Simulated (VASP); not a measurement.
CoSi4:

```
CELL_PARAMETERS angstrom
4.29995 0.00000 0.00000
0.00000 4.29995 0.00000
0.00000 0.00000 4.29995
ATOMIC_POSITIONS crystal
Co 0.00000 0.00000 0.00000
Si 0.28976 0.28976 0.28976
Si 0.71024 0.71024 0.28976
Si 0.28976 0.71024 0.71024
Si 0.71024 0.28976 0.71024
```

The cell was generated, and may not be a known phase.

```yaml
Program: VASP 6.6.1
Task: relaxation of cell and atoms
Functional: PBE
Potentials_or_basis: VASP PAW PBE potentials, release 64 (Co, Si)
Cutoff: 600 eV
k_mesh: 10 × 10 × 10
Occupations: gaussian, width 0.1 eV
Spin: no spin polarisation
```

At the start: pressure -0.7 GPa; volume 15.90 Å³/atom.

Q: Where does the relaxation end?

A: Over 5 steps the energy falls by 4.4 meV/atom and the volume is 15.76 Å³/atom (-0.9 %); space group P-43m (No. 215, to 0.1 Å) before and after.

Step by step:
```csv
step,energy change (eV),largest force (eV/Å),pressure (GPa),volume (Å³)
1,0.0000,0.4333,-0.69,79.50
2,-0.0220,0.0476,0.01,78.72
3,-0.0222,0.0046,0.12,78.63
4,-0.0222,0.0135,0.11,78.65
5,-0.0222,0.0046,-0.06,78.78
```

Final structure:
```
Co Si
1.0
     4.28691    0.00000    0.00000
     0.00000    4.28691    0.00000
     0.00000    0.00000    4.28691
Co Si
1 4
Cartesian
  0.0000 0.0000 0.0000
  1.2555 1.2555 1.2555
  3.0314 3.0314 1.2555
  1.2555 3.0314 3.0314
  3.0314 1.2555 3.0314
```

Caveat: the run has no spin polarisation.

Run time: the PBE cell relaxation behind this (5 atoms in its input) needed 7 min (wall time) on one MPI rank of Intel Xeon 8259CL. Command: `mpirun -np 1 vasp_std > vasp.out`. The host was shared with other jobs.
